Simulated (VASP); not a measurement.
A run of VASP 6.6.1:

The input POSCAR:

```
H4CI
1.0
    5.5412380000      0.0000000000      0.0000000000
    0.0000000000      5.5412380000      0.0000000000
    0.0000000000      0.0000000000      3.8788670000
I C H
2 2 8
Direct
    0.0000000000      0.5000000000      0.5240000000
    0.5000000000      0.0000000000      0.4760000000
    0.0000000000      0.0000000000      0.0000000000
    0.5000000000      0.5000000000      0.0000000000
    0.0000000000      0.1490000000      0.1490000000
    0.3510000000      0.5000000000      0.1490000000
    0.0000000000      0.8510000000      0.1490000000
    0.6490000000      0.5000000000      0.1490000000
    0.5000000000      0.3510000000      0.8510000000
    0.8510000000      0.0000000000      0.8510000000
    0.5000000000      0.6490000000      0.8510000000
    0.1490000000      0.0000000000      0.8510000000
```

Contents of INCAR.step1:

```
SYSTEM = H4CI
ALGO = Normal
EDIFF = 1E-5
ENCUT = 660
GGA = PE
GGA_COMPAT = .FALSE.
ISMEAR = -5
LASPH = .TRUE.
LCHARG = .FALSE.
LREAL = .FALSE.
LWAVE = .TRUE.
NBANDS = 27
NELM = 120
PREC = Accurate
SIGMA = 0.1
```

Contents of INCAR.step2:

```
SYSTEM = H4CI
ALGO = Normal
EDIFF = 1E-6
ENCUT = 660
GGA_COMPAT = .FALSE.
ISIF = 2
ISMEAR = -5
ISTART = 1
LASPH = .TRUE.
LCHARG = .FALSE.
LMIXTAU = .TRUE.
LREAL = .FALSE.
LWAVE = .FALSE.
METAGGA = R2SCAN
NBANDS = 27
NELM = 120
PREC = Accurate
SIGMA = 0.1
```

The input KPOINTS:

```
k-points
0
G
  5 5 7
  0 0 0
```

Potentials or basis: VASP PAW PBE potentials, release 64 (I, C, H).

The run is started by

```console
$ cat potpaw_PBE.64/I/POTCAR potpaw_PBE.64/C/POTCAR potpaw_PBE.64/H/POTCAR > POTCAR
$ cp INCAR.step1 INCAR
$ mpirun -np 1 vasp_std > vasp.out
$ cp INCAR.step2 INCAR
$ mpirun -np 1 vasp_std > vasp.out
```

Hardware: 1 thread of Intel(R) Xeon(R) Processor (Emerald Rapids), with other jobs on the host.

How long does it take, and how much memory?

Wall time 5.6 min on 1 thread of Intel(R) Xeon(R) Processor (Emerald Rapids) (shared host), peak memory 0.37 GiB. Counts: k points 24.
